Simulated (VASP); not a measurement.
# Pt (Fm-3m) in VASP: single point with LDA

Aim: the single point of Pt with LDA.

Program: VASP 6.6.1. These are calculated values, not measurements. Logs are shortened: lines on timing, memory, paths and dates and some standing lists are left out, and cuts for length are marked.

### Step 1. The cell of the first run

The structure is cubic, space group Fm-3m (No. 225). Conventional cell: a = 3.895 Å, b = 3.895 Å, c = 3.895 Å, α = 90.00°, β = 90.00°, γ = 90.00°. Pt (site symmetry m-3m) has 12 Pt at 2.75 Å within 3.6 Å.

### Step 2. Single point, LDA

Input file INCAR:

```
ALGO = Normal
EDIFF = 1E-6
ENCUT = 500
GGA = CA
GGA_COMPAT = F
ISIF = 2
ISMEAR = -1
LASPH = T
LCHARG = F
LREAL = F
LWAVE = F
NBANDS = 11
NELM = 120
PREC = Accurate
SIGMA = 0.1
```

Input file KPOINTS:

```
k-points
0
Gamma
  14 14 14
```

Input file POSCAR:

```
Pt
1.0
    0.0000000000      1.9473632393      1.9473632393
    1.9473632393      0.0000000000      1.9473632393
    1.9473632393      1.9473632393      0.0000000000
Pt
1
Direct
    0.0000000000      0.0000000000      0.0000000000
```

Potentials or basis: VASP PAW LDA potentials, release 64 (Pt).

The run is started by

```bash
cat potpaw_LDA.64/Pt/POTCAR > POTCAR
mpirun -np 1 vasp_std > vasp.out
```

OUTCAR:

```text
EDIFF = 1E-6
   ENCUT = 500
   GGA = CA
   ISIF = 2
   ISMEAR = -1
   LASPH = T
   LREAL = F
   NELM = 120
   PREC = Accurate

 ion  position               nearest neighbor table
   1  0.000  0.000  0.000-

  LATTYP: Found a face centered cubic cell.
 ALAT       =     3.8947264786

  Lattice vectors:

 A1 = (   0.0000000000,   1.9473632393,   1.9473632393)
 A2 = (   1.9473632393,   0.0000000000,   1.9473632393)
 A3 = (   1.9473632393,   1.9473632393,   0.0000000000)

Analysis of symmetry for initial positions (statically):
=====================================================================
 Subroutine PRICEL returns:
 Original cell was already a primitive cell.

 Routine SETGRP: Setting up the symmetry group for a
 face centered cubic supercell.

 Subroutine GETGRP returns: Found 48 space group operations
 (whereof 48 operations were pure point group operations)
 out of a pool of 48 trial point group operations.

The static configuration has the point symmetry O_h .

Analysis of symmetry for dynamics (positions and initial velocities):
=====================================================================
 Subroutine PRICEL returns:
 Original cell was already a primitive cell.

 Routine SETGRP: Setting up the symmetry group for a
 face centered cubic supercell.

 Subroutine GETGRP returns: Found 48 space group operations
 (whereof 48 operations were pure point group operations)
 out of a pool of 48 trial point group operations.

The dynamic configuration has the point symmetry O_h .

 Subroutine INISYM returns: Found 48 space group operations
 (whereof 48 operations are pure point group operations),
 and found     1 'primitive' translations

----------------------------------------------------------------------------------------

                                     Primitive cell

  volume of cell :      14.7697

  direct lattice vectors                    reciprocal lattice vectors
     0.000000000  1.947363239  1.947363239    -0.256757440  0.256757440  0.256757440
     1.947363239  0.000000000  1.947363239     0.256757440 -0.256757440  0.256757440
     1.947363239  1.947363239  0.000000000     0.256757440  0.256757440 -0.256757440

  length of vectors
     2.753987504  2.753987504  2.753987504     0.444716931  0.444716931  0.444716931

  position of ions in fractional coordinates (direct lattice)
     0.000000000  0.000000000  0.000000000
[... 79 lines left out ...]
   NSW    =      0    number of steps for IOM
   IBRION =     -1    ionic relax: 0-MD 1-quasi-New 2-CG
   NFREE  =      0    steps in history (QN), initial steepest desc. (CG)
   ISIF   =      2    stress and relaxation
   ISYM   =      2    0-nonsym 1-usesym 2-fastsym
   POTIM  = 0.5000    time-step for ionic-motion
   TEBEG  =    0.0;   TEEND  =   0.0 temperature during run
   PSTRESS=    0.0 pullay stress
   NELECT =      10.0000    total number of electrons
   NUPDOWN=      -1.0000    fix difference up-down
   EMIN   =  10.00;   EMAX   =-10.00  energy-range for DOS
   EFERMI =   0.00;   METHOD = LEGACY
   ISMEAR =    -1;   SIGMA  =   0.10  broadening in eV -4-tet -1-fermi 0-gaus
   EFERMI_NEDOS =   21; number of points for ismear=-14 and -15
   IALGO  =     38    algorithm
   IMIX   =      4    mixing-type and parameters
     AMIX     =   0.40;   BMIX     =  1.00
     AMIX_MAG =   1.60;   BMIX_MAG =  1.00
  volume/ion in A,a.u.               =      14.77        99.67
  Fermi-wavevector in a.u.,A,eV,Ry     =   1.437533  2.716544 28.116460  2.066502
  Thomas-Fermi vector in A             =   2.556600
   LORBIT       =      0    0 simple, 1 ext, 2 COOP (PROOUT), +10 PAW based schemes
   GGA     = CA    functional components
   LHFCALC =     F    Hartree Fock is set to
   AEXX    =    0.0000 exact exchange contribution
   IVDW    =     0    specifies the selected vdW correction
   LEPSILON=     F    determine dielectric tensor
   LRPA    =     F    only Hartree local field effects (RPA)
 non-spin polarized calculation
  energy-cutoff  :      500.00
  volume of cell :       14.77
 maximum number of plane-waves:       388
   NGX =  9   NGY =  9   NGZ =  9

 number of electron      10.0000000 magnetization

 Free energy of the ion-electron system (eV)
  ---------------------------------------------------
  ext. energy  EPLUGINS =         0.00000000
  ---------------------------------------------------
  free energy    TOTEN  =        -7.53922600 eV

  energy without entropy =       -7.48879941  energy(sigma->0) =       -7.51401270

 E-fermi :  11.5560     XC(G=0): -13.8084

 val. band max:       11.5272593147   @ k =   0.5000   0.3571   0.0714
 cond. band min:      11.5617797505   @ k =   0.4286   0.1429   0.0000
 fundamental gap:      0.0345204358
 Fermi energy:        11.5559895437

 k-point     1 :       0.0000    0.0000    0.0000
  band No.  band energies     occupation
      1       1.0684      2.00000
      2       7.6027      2.00000
      3       7.6027      2.00000
      4       7.6027      2.00000
      5       9.8724      2.00000
      6       9.8724      2.00000
      7      26.1092      0.00000
      8      31.1503      0.00000
      9      31.1503      0.00000
     10      31.1503      0.00000
     11      36.6796      0.00000
[... 309 lines left out ...]
 k-point    24 :       0.2857    0.1429    0.0000
  band No.  band energies     occupation
      1       3.6474      2.00000
      2       6.4982      2.00000
      3       7.9688      2.00000
      4       8.5673      2.00000
      5       9.7394      2.00000
      6      10.6676      1.99972
      7      25.9158      0.00000
      8      28.9612      0.00000
      9      30.6336      0.00000
     10      31.9425      0.00000
     11      36.0789      0.00000

 [... further k-points ...]

------------------------ aborting loop because EDIFF is reached ----------------------------------------

  FORCE on cell =-STRESS in cart. coord.  units (eV):
  Direction    XX          YY          ZZ          XY          YZ          ZX
  --------------------------------------------------------------------------------------
  -------------------------------------------------------------------------------------
  Total        0.0768771      0.0768771      0.0768771     -0.0000000      0.0000000      0.0000000
  in kB        8.3394313      8.3394313      8.3394313     -0.0000000      0.0000000      0.0000000
  external PRESSURE =       8.3394313 kB  Pullay stress =       0.0000000 kB

 VOLUME and BASIS-vectors are now :
 -----------------------------------------------------------------------------
  energy-cutoff  :      500.00
  volume of cell :       14.77
      direct lattice vectors                 reciprocal lattice vectors
     0.000000000  1.947363239  1.947363239    -0.256757440  0.256757440  0.256757440
     1.947363239  0.000000000  1.947363239     0.256757440 -0.256757440  0.256757440
     1.947363239  1.947363239  0.000000000     0.256757440  0.256757440 -0.256757440

 POSITION                                       TOTAL-FORCE (eV/Angst)
 -----------------------------------------------------------------------------------
      0.00000      0.00000      0.00000        -0.000000     -0.000000      0.000000
 -----------------------------------------------------------------------------------
    total drift:                                0.000000      0.000000      0.000000

  FREE ENERGIE OF THE ION-ELECTRON SYSTEM (eV)
  ---------------------------------------------------
  free  energy   TOTEN  =        -7.5392260003 eV

  energy  without entropy=       -7.4887994070  energy(sigma->0) =       -7.51401270
```

OSZICAR:

```text
N       E                     dE             d eps       ncg     rms          rms(c)
DAV:   1     0.378514683931E+02    0.37851E+02   -0.52096E+03  2304   0.817E+02
DAV:   2    -0.736057555701E+01   -0.45212E+02   -0.43287E+02  2618   0.176E+02
DAV:   3    -0.796923237836E+01   -0.60866E+00   -0.60441E+00  2651   0.193E+01
DAV:   4    -0.797157347498E+01   -0.23411E-02   -0.23409E-02  2658   0.141E+00
DAV:   5    -0.797159138190E+01   -0.17907E-04   -0.17908E-04  2702   0.113E-01    0.141E+01
DAV:   6    -0.758890398882E+01    0.38269E+00   -0.86662E-01  2468   0.734E+00    0.727E+00
DAV:   7    -0.754394431157E+01    0.44960E-01   -0.14387E-01  2648   0.288E+00    0.263E+00
DAV:   8    -0.753936521202E+01    0.45791E-02   -0.54821E-03  2504   0.706E-01    0.535E-01
DAV:   9    -0.753922245487E+01    0.14276E-03   -0.75107E-05  2564   0.845E-02    0.118E-02
DAV:  10    -0.753922596105E+01   -0.35062E-05   -0.18889E-06  2665   0.930E-03    0.165E-03
DAV:  11    -0.753922600028E+01   -0.39230E-07   -0.44446E-08  1381   0.191E-03
   1 F= -.75392260E+01 E0= -.75140127E+01  d E =-.504266E-01
```

Run time: 9.9 s. Hardware: 1 thread of Intel Xeon 8481C, shared host; peak memory 0.13 GiB.

What came out:

| Item | Value |
| --- | --- |
| Free energy | -7.5392 eV |
| Pressure | 0.8 GPa |
| Band gap on the k mesh | zero (bands 5 and 6 overlap by 2.32 eV) |

Caveat: spin-orbit coupling is left out, which moves the levels of the heavy elements.

The gap in the log of VASP goes by the Fermi energy; the results here count the filled bands.